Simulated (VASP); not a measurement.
# Ti3SiPd2 (P6/mmm) in VASP: notebook

Ti3SiPd2 is run at these levels: PBE; tasks: single point.

Program: VASP 6.6.1. These are calculated values, not measurements. Logs are shortened: lines on timing, memory, paths and dates and some standing lists are left out, and cuts for length are marked.

### Step 1. The cell of the first run

Symmetry: P6/mmm, No. 191, hexagonal system. The conventional cell has a = 5.492 Å, b = 5.492 Å, c = 4.322 Å, α = 90.00°, β = 90.00°, γ = 120.00°. Ti (site symmetry mmm) has 4 Pd at 2.68 Å and 4 Ti at 2.75 Å and 2 Si at 2.75 Å within 3.5 Å. Within 3.6 Å of Si (site symmetry 6/mmm) lie 6 Ti at 2.75 Å. Within 3.5 Å of Pd (site symmetry -6m2) lie 6 Ti at 2.68 Å and 3 Pd at 3.17 Å.

The cell was generated, and may not be a known phase.

### Step 2. Single point, PBE

Input file INCAR:

```
SYSTEM = Ti3SiPd2
PREC = Accurate
ENCUT = 500
EDIFF = 1E-6
ISMEAR = 0
SIGMA = 0.2
LREAL = .False.
LASPH = .True.
NELM = 120
ALGO = Normal
ISIF = 2
LWAVE = .False.
LCHARG = .False.
GGA = PE
NBANDS = 39
GGA_COMPAT = .False.
```

Input file KPOINTS:

```
Automatic mesh
0
Gamma
  5 5 3
  0 0 0
```

Input file POSCAR:

```
Ti3SiPd2
1.0
    5.4916108639      0.0000000000      0.0000000000
   -2.7458054319      4.7558745158      0.0000000000
    0.0000000000      0.0000000000      4.3222731121
Ti Si Pd
3 1 2
Direct
    0.5000000000      0.0000000000      0.0000000000
    0.0000000000      0.5000000000      0.0000000000
    0.5000000000      0.5000000000      0.0000000000
    0.0000000000      0.0000000000      0.0000000000
    0.3333333333      0.6666666667      0.5000000000
    0.6666666667      0.3333333333      0.5000000000
```

Potentials or basis: VASP PAW PBE potentials, release 64 (Ti_sv, Si, Pd).

Launch:

```bash
cat potpaw_PBE.64/Ti_sv/POTCAR potpaw_PBE.64/Si/POTCAR potpaw_PBE.64/Pd/POTCAR > POTCAR
mpirun -np 1 vasp_std > vasp.out
```

OUTCAR:

```text
SYSTEM = Ti3SiPd2
   PREC = Accurate
   ENCUT = 500
   EDIFF = 1E-6
   ISMEAR = 0
   LREAL = .False.
   LASPH = .True.
   NELM = 120
   ISIF = 2
   GGA = PE

 ion  position               nearest neighbor table
   1  0.500  0.000  0.000-   5 2.68   6 2.68   5 2.68   6 2.68   3 2.75   3 2.75   2 2.75   2 2.75
                             4 2.75   4 2.75
   2  0.000  0.500  0.000-   5 2.68   6 2.68   5 2.68   6 2.68   4 2.75   4 2.75   1 2.75   1 2.75
                             3 2.75   3 2.75
   3  0.500  0.500  0.000-   5 2.68   6 2.68   5 2.68   6 2.68   1 2.75   1 2.75   4 2.75   4 2.75
                             2 2.75   2 2.75
   4  0.000  0.000  0.000-   2 2.75   2 2.75   3 2.75   3 2.75   1 2.75   1 2.75
   5  0.333  0.667  0.500-   1 2.68   1 2.68   2 2.68   2 2.68   3 2.68   3 2.68   6 3.17   6 3.17
                             6 3.17
   6  0.667  0.333  0.500-   1 2.68   1 2.68   2 2.68   2 2.68   3 2.68   3 2.68   5 3.17   5 3.17
                             5 3.17

  LATTYP: Found a hexagonal cell.
 ALAT       =     5.4916108639
 C/A-ratio  =     0.7870683519

  Lattice vectors:

 A1 = (   5.4916108639,   0.0000000000,   0.0000000000)
 A2 = (  -2.7458054319,   4.7558745158,   0.0000000000)
 A3 = (   0.0000000000,   0.0000000000,   4.3222731121)

Analysis of symmetry for initial positions (statically):
=====================================================================
 Subroutine PRICEL returns:
 Original cell was already a primitive cell.

 Routine SETGRP: Setting up the symmetry group for a
 hexagonal supercell.

 Subroutine GETGRP returns: Found 24 space group operations
 (whereof 24 operations were pure point group operations)
 out of a pool of 24 trial point group operations.

The static configuration has the point symmetry D_6h.

Analysis of symmetry for dynamics (positions and initial velocities):
=====================================================================
 Subroutine PRICEL returns:
 Original cell was already a primitive cell.

 Routine SETGRP: Setting up the symmetry group for a
 hexagonal supercell.

 Subroutine GETGRP returns: Found 24 space group operations
 (whereof 24 operations were pure point group operations)
 out of a pool of 24 trial point group operations.

The dynamic configuration has the point symmetry D_6h.

 Subroutine INISYM returns: Found 24 space group operations
 (whereof 24 operations are pure point group operations),
 and found     1 'primitive' translations

----------------------------------------------------------------------------------------

                                     Primitive cell

  volume of cell :     112.8866

  direct lattice vectors                    reciprocal lattice vectors
     5.491610864  0.000000000  0.000000000     0.182095932  0.105133136  0.000000000
    -2.745805432  4.755874516  0.000000000     0.000000000  0.210266271  0.000000000
     0.000000000  0.000000000  4.322273112     0.000000000  0.000000000  0.231359744

  length of vectors
     5.491610864  5.491610864  4.322273112     0.210266271  0.210266271  0.231359744

  position of ions in fractional coordinates (direct lattice)
     0.500000000  0.000000000  0.000000000
     1.000000000  0.500000000  0.000000000
     0.500000000  0.500000000  0.000000000
     0.000000000  0.000000000  0.000000000
     0.333333333  0.666666667  0.500000000
     0.666666667  0.333333333  0.500000000

  ion indices of the primitive-cell ions
   primitive index   ion index
                 1           1
                 2           2
                 3           3
                 4           4
                 5           5
                 6           6

----------------------------------------------------------------------------------------

 KPOINTS: Automatic mesh

Automatic generation of k-mesh.
 Grid dimensions read from file:
 generate k-points for:    5    5    3

 Generating k-lattice:

  Cartesian coordinates                     Fractional coordinates (reciprocal lattice)
     0.036419186  0.021026627  0.000000000     0.200000000 -0.000000000  0.000000000
     0.000000000  0.042053254  0.000000000     0.000000000  0.200000000  0.000000000
     0.000000000  0.000000000  0.077119915     0.000000000  0.000000000  0.333333333

  Length of vectors
     0.042053254  0.042053254  0.077119915

  Shift w.r.t. Gamma in fractional coordinates (k-lattice)
     0.000000000  0.000000000  0.000000000

 Subroutine IBZKPT returns following result:
 ===========================================

 Found     10 irreducible k-points:

 Following reciprocal coordinates:
            Coordinates               Weight
  0.000000  0.000000  0.000000      1.000000
  0.200000 -0.000000  0.000000      6.000000
  0.400000 -0.000000  0.000000      6.000000
  0.200000  0.200000  0.000000      6.000000
  0.400000  0.200000  0.000000      6.000000
  0.000000  0.000000  0.333333      2.000000
  0.200000 -0.000000  0.333333     12.000000
  0.400000 -0.000000  0.333333     12.000000
  0.200000  0.200000  0.333333     12.000000
  0.400000  0.200000  0.333333     12.000000
   k-points           NKPTS =     10   k-points in BZ     NKDIM =     10   number of bands    NBANDS=     39
   number of dos      NEDOS =    301   number of ions     NIONS =      6
   total plane-waves  NPLWV =  51200
   dimension x,y,z NGX =    40 NGY =   40 NGZ =   32
   dimension x,y,z NGXF=    80 NGYF=   80 NGZF=   64
   ions per type =               3   1   2
   NGX,Y,Z   is equivalent  to a cutoff of  12.11, 12.11, 12.31 a.u.
   NGXF,Y,Z  is equivalent  to a cutoff of  24.22, 24.22, 24.62 a.u.
 SYSTEM =  Ti3SiPd2
   PREC   = accura    normal or accurate (medium, high low for compatibility)
   ISTART =      0    job   : 0-new  1-cont  2-samecut
   ICHARG =      2    charge: 1-file 2-atom 10-const
   ISPIN  =      1    spin polarized calculation?
   LNONCOLLINEAR =      F non collinear calculations
   LSORBIT =      F    spin-orbit coupling
   LASPH  =      T    aspherical Exc in radial PAW
   ENCUT  =  500.0 eV  36.75 Ry    6.06 a.u.  10.01 10.01  7.88*2*pi/ulx,y,z
   NELM   =    120;   NELMIN=  2; NELMDL= -5     # of ELM steps
   EDIFF  = 0.1E-05   stopping-criterion for ELM
   LREAL  =      F    real-space projection
   EDIFFG = 0.1E-04   stopping-criterion for IOM
   NSW    =      0    number of steps for IOM
   IBRION =     -1    ionic relax: 0-MD 1-quasi-New 2-CG
   NFREE  =      0    steps in history (QN), initial steepest desc. (CG)
   ISIF   =      2    stress and relaxation
   ISYM   =      2    0-nonsym 1-usesym 2-fastsym
   POTIM  = 0.5000    time-step for ionic-motion
   TEBEG  =    0.0;   TEEND  =   0.0 temperature during run
   PSTRESS=    0.0 pullay stress
   NELECT =      60.0000    total number of electrons
   NUPDOWN=      -1.0000    fix difference up-down
   EMIN   =  10.00;   EMAX   =-10.00  energy-range for DOS
   EFERMI =   0.00;   METHOD = LEGACY
   ISMEAR =     0;   SIGMA  =   0.20  broadening in eV -4-tet -1-fermi 0-gaus
   EFERMI_NEDOS =   21; number of points for ismear=-14 and -15
   IALGO  =     38    algorithm
   IMIX   =      4    mixing-type and parameters
     AMIX     =   0.40;   BMIX     =  1.00
     AMIX_MAG =   1.60;   BMIX_MAG =  1.00
  volume/ion in A,a.u.               =      18.81       126.97
  Fermi-wavevector in a.u.,A,eV,Ry     =   1.326105  2.505974 23.926574  1.758554
  Thomas-Fermi vector in A             =   2.455516
   LORBIT       =      0    0 simple, 1 ext, 2 COOP (PROOUT), +10 PAW based schemes
   GGA     = PE    functional components
   LHFCALC =     F    Hartree Fock is set to
   AEXX    =    0.0000 exact exchange contribution
   IVDW    =     0    specifies the selected vdW correction
   LEPSILON=     F    determine dielectric tensor
   LRPA    =     F    only Hartree local field effects (RPA)
 non-spin polarized calculation
 Gauss-broadening in eV      SIGMA  =   0.20
  energy-cutoff  :      500.00
  volume of cell :      112.89
 maximum number of plane-waves:      2877
   NGX = 21   NGY = 21   NGZ = 15

 number of electron      60.0000016 magnetization

 Free energy of the ion-electron system (eV)
  ---------------------------------------------------
  ext. energy  EPLUGINS =         0.00000000
  ---------------------------------------------------
  free energy    TOTEN  =       -39.25535207 eV

  energy without entropy =      -39.04700979  energy(sigma->0) =      -39.15118093

 E-fermi :   7.0884     XC(G=0): -10.9326

 val. band max:        7.0818626466   @ k =   0.4000  -0.0000   0.0000
 cond. band min:       7.0914276078   @ k =   0.2000  -0.0000   0.3333
 fundamental gap:      0.0095649612
 Fermi energy:         7.0883534799

 k-point     1 :       0.0000    0.0000    0.0000
  band No.  band energies     occupation
      1     -49.8669      2.00000
      2     -49.7500      2.00000
      3     -49.7500      2.00000
      4     -26.4467      2.00000
      5     -26.2288      2.00000
      6     -26.2092      2.00000
[... 31 lines left out ...]
     38       9.0606      0.00000
     39       9.2880      0.00000

 k-point     2 :       0.2000   -0.0000    0.0000
  band No.  band energies     occupation
      1     -49.8572      2.00000
      2     -49.7599      2.00000
      3     -49.7500      2.00000
      4     -26.3927      2.00000
      5     -26.2211      2.00000
      6     -26.1985      2.00000
[... 31 lines left out ...]
     38       9.1707      0.00000
     39       9.3734      0.00000

 k-point     3 :       0.4000   -0.0000    0.0000
  band No.  band energies     occupation
      1     -49.8346      2.00000
      2     -49.7829      2.00000
      3     -49.7500      2.00000
      4     -26.3047      2.00000
      5     -26.2031      2.00000
      6     -26.1622      2.00000
[... 244 lines left out ...]
 k-point     9 :       0.2000    0.2000    0.3333
  band No.  band energies     occupation
      1     -49.8394      2.00000
      2     -49.7771      2.00000
      3     -49.7503      2.00000
      4     -26.3002      2.00000
      5     -26.2170      2.00000
      6     -26.1845      2.00000
[... 31 lines left out ...]
     38       9.4071      0.00000
     39       9.4643      0.00000

 k-point    10 :       0.4000    0.2000    0.3333
  band No.  band energies     occupation
      1     -49.8202      2.00000
      2     -49.7964      2.00000
      3     -49.7503      2.00000
      4     -26.2370      2.00000
      5     -26.1992      2.00000
      6     -26.1771      2.00000
[... 31 lines left out ...]
     38       9.2941      0.00000
     39       9.4289      0.00000

------------------------ aborting loop because EDIFF is reached ----------------------------------------

  FORCE on cell =-STRESS in cart. coord.  units (eV):
  Direction    XX          YY          ZZ          XY          YZ          ZX
  --------------------------------------------------------------------------------------
  -------------------------------------------------------------------------------------
  Total        0.2497477      0.2497477     -0.5275709      0.0000000      0.0000000      0.0000000
  in kB        3.5446206      3.5446206     -7.4877103      0.0000000      0.0000000      0.0000000
  external PRESSURE =      -0.1328230 kB  Pullay stress =       0.0000000 kB

 VOLUME and BASIS-vectors are now :
 -----------------------------------------------------------------------------
  energy-cutoff  :      500.00
  volume of cell :      112.89
      direct lattice vectors                 reciprocal lattice vectors
     5.491610864  0.000000000  0.000000000     0.182095932  0.105133136  0.000000000
    -2.745805432  4.755874516  0.000000000     0.000000000  0.210266271  0.000000000
     0.000000000  0.000000000  4.322273112     0.000000000  0.000000000  0.231359744

 POSITION                                       TOTAL-FORCE (eV/Angst)
 -----------------------------------------------------------------------------------
      2.74581      0.00000      0.00000        -0.000000      0.000000     -0.000000
     -1.37290      2.37794      0.00000        -0.000000      0.000000     -0.000000
      1.37290      2.37794      0.00000        -0.000000      0.000000     -0.000000
      0.00000      0.00000      0.00000        -0.000000      0.000000     -0.000000
     -0.00000      3.17058      2.16114         0.000000      0.000000     -0.000000
      2.74581      1.58529      2.16114        -0.000000      0.000000      0.000000
 -----------------------------------------------------------------------------------
    total drift:                               -0.000000      0.000000     -0.000000

  FREE ENERGIE OF THE ION-ELECTRON SYSTEM (eV)
  ---------------------------------------------------
  free  energy   TOTEN  =       -39.2553520654 eV

  energy  without entropy=      -39.0470097884  energy(sigma->0) =      -39.15118093
```

Wall time 52 s (1 thread of Intel Xeon 8481C, shared host); peak memory 0.23 GiB.

Results:

```
Free energy            : -39.2554 eV
Pressure               : 0.0 GPa
Band gap on the k mesh : zero (bands 30 and 31 overlap by 0.05 eV)
```

Stress tensor (GPa, compression positive):
```
 0.35  0.00  0.00
 0.00  0.35  0.00
 0.00  0.00 -0.75
```

Caveat: the k points lie up to 0.48 Å⁻¹ apart.

### Step 3. Single point, PBE

Input file INCAR:

```
ALGO     = Normal         # electronic algorithm
EDIFF    = 1E-6           # SCF threshold, eV
ENCUT    = 500            # plane-wave cutoff, eV
GGA      = PE             # functional
GGA_COMPAT= F            
ISIF     = 2              # what is computed and relaxed
ISMEAR   = 0              # smearing method
LASPH    = T              # aspherical terms in the spheres
LCHARG   = T              # write CHGCAR
LELF     = T              # ELF
LREAL    = F              # projectors in reciprocal space
LVHAR    = T            
LWAVE    = F              # write WAVECAR
NBANDS   = 39             # bands
NELM     = 120            # most SCF steps
PREC     = Accurate       # precision mode
SIGMA    = 0.2            # smearing width, eV
```

Input file KPOINTS:

```
k-points
0
Gamma
  5 5 3
```

Input file POSCAR:

```
Ti3SiPd2
1.0
    5.4983368432     -0.0000000038      0.0000000000
   -2.7491684183      4.7616993867      0.0000000000
    0.0000000000      0.0000000000      4.3051039218
Ti Si Pd
3 1 2
Direct
    0.5000000000      0.0000000000      0.5000000000
    0.0000000000      0.5000000000      0.5000000000
    0.5000000000      0.5000000000      0.5000000000
    0.0000000000      0.0000000000      0.5000000000
    0.3333333333      0.6666666667      0.0000000000
    0.6666666667      0.3333333333      0.0000000000
```

Potentials or basis: VASP PAW PBE potentials, release 64 (Ti_sv, Si, Pd).

Launch:

```bash
cat potpaw_PBE.64/Ti_sv/POTCAR potpaw_PBE.64/Si/POTCAR potpaw_PBE.64/Pd/POTCAR > POTCAR
mpirun -np 1 vasp_std > vasp.out
```

Run time: 60 s. Hardware: 1 thread of Intel Xeon 8481C, shared host; peak memory 0.23 GiB.

It converged, with:

```
Free energy            : -39.2575 eV
Pressure               : 0.2 GPa
Band gap on the k mesh : zero (bands 30 and 31 overlap by 0.07 eV)
```

Stress tensor (GPa, compression positive):
```
 0.47  0.00  0.00
 0.00  0.47  0.00
 0.00  0.00 -0.39
```

Levels at points of the mesh, in eV from the Fermi level:
| k point | band 26 | band 27 | band 28 | band 29 | band 30 | band 31 | band 32 | band 33 | band 34 | band 35 |
| --- | --- | --- | --- | --- | --- | --- | --- | --- | --- | --- |
| (0.00, 0.00, 0.00) | -1.43 | -1.31 | -0.52 | -0.52 | -0.15 | 0.40 | 0.87 | 0.87 | 1.10 | 1.10 |

Caveat: the k points lie up to 0.49 Å⁻¹ apart.
